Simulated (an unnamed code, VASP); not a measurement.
Two plane-wave programs on BaZnSbF

```
Ba Zn Sb F
1.0
     4.47827    0.00000    0.00000
     0.00000    4.47827    0.00000
     0.00000    0.00000    9.85426
Ba Zn Sb F
2 2 2 2
Direct
  0.00000 0.50000 0.35069
  0.50000 0.00000 0.64931
  0.50000 0.50000 0.00000
  0.00000 0.00000 0.00000
  0.50000 0.00000 0.16641
  0.00000 0.50000 0.83359
  0.50000 0.50000 0.50000
  0.00000 0.00000 0.50000
```

Alike in both runs: functional PBE; k mesh 8 × 8 × 4; occupations gaussian, width 0.1 eV; no spin polarisation.

The unnamed code relaxed the structure, and its values are those at the end. VASP's run is a single point on that final structure, the one shown.

```csv
,VASP,unnamed code
version,VASP 6.6.1,unnamed code
potentials or method,"VASP PAW PBE potentials, release 64 (Ba_sv, Zn, Sb_d_GW, F)","scalar-relativistic, plane waves, PAW"
plane-wave cutoff (eV),700,420
valence electrons in the cell,88,88
```

```tsv
	VASP	unnamed code	unnamed code less VASP
gap on the k mesh at the Fermi level (eV)	none	none	-
pressure (GPa)	0.5	0.0	-0.49
rms of the force components (eV/Å)	0.035	0.004	-0.0312
```

A gap of «none» marks a metal or a gap that the smearing closes. The functional is the same, so the differences come from potentials, cutoffs and numerics.

Spin-orbit coupling is off throughout.

Run times:

- unnamed code: 8.9 min of wall time on 1 thread of an Intel Xeon at 2.7 GHz, started by `dft run input.yaml --threads 1 --pin off --max-ram 2560MiB --backend cpu --events-out ev --progress --plain --runs-dir out`.

Each time is that of a single run on a shared host, so it is rough. The unnamed code's time covers its whole relaxation, of 10 steps. The unnamed code was a development build. These times show the scale of the cost.
